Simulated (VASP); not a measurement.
Write the native input for VASP 6.6.1 that does the following.

* Task: single point
* Functional: PBE
* Dispersion: D3(BJ)
* Potentials or basis: VASP PAW PBE potentials, release 64 (B, N)
* Cutoff: 520 eV
* k mesh: 12 × 12 × 1
* Occupations: gaussian, width 0.05 eV
* Spin: no spin polarisation
* Dipole correction: yes
* Further INCAR settings: ALGO = Normal; EDIFF = 1e-06; NBANDS = 11; NELMDL = -8

The structure of BN lies in POSCAR:

```
BN
1.0
    2.5081782805      0.0000000000      0.0000000000
   -1.2540891402      2.1721461081      0.0000000000
    0.0000000000      0.0000000000     17.5000000000
B N
1 1
Direct
    0.3333333333      0.6666666667      0.2571428571
    0.6666666667      0.3333333333      0.2571428571
```

These files were run (other wordings do the same):

INCAR

```
PREC     = Accurate       # precision mode
ENCUT    = 520            # plane-wave cutoff, eV
EDIFF    = 1E-6           # SCF threshold, eV
ISMEAR   = 0              # smearing method
SIGMA    = 0.05           # smearing width, eV
LREAL    = F              # projectors in reciprocal space
LASPH    = T              # aspherical terms in the spheres
NELM     = 120            # most SCF steps
ALGO     = Normal         # electronic algorithm
ISIF     = 2              # what is computed and relaxed
LWAVE    = F              # write WAVECAR
LCHARG   = F              # write CHGCAR
LDIPOL   = T            
IDIPOL   = 3            
DIPOL    = 0.5 0.5 0.257
GGA      = PE             # functional
IVDW     = 12             # dispersion correction
NBANDS   = 11             # bands
GGA_COMPAT= F            
NELMDL   = -8
```

KPOINTS

```
Automatic mesh
0
Gamma
  12 12 1
```

Potentials or basis: VASP PAW PBE potentials, release 64 (B, N).

Launch:

```bash
$ cat potpaw_PBE.64/B/POTCAR potpaw_PBE.64/N/POTCAR > POTCAR
$ mpirun -np 1 vasp_std > vasp.out
```

Results of the run:

```json
{
  "Band gap on the k mesh": "4.67 eV, direct",
  "Dispersion energy per atom": "-0.077 eV"
}
```

It took 21 s on 1 thread of Intel(R) Xeon(R) 6975P-C (Granite Rapids), with other jobs on the host, peak memory 0.22 GiB.
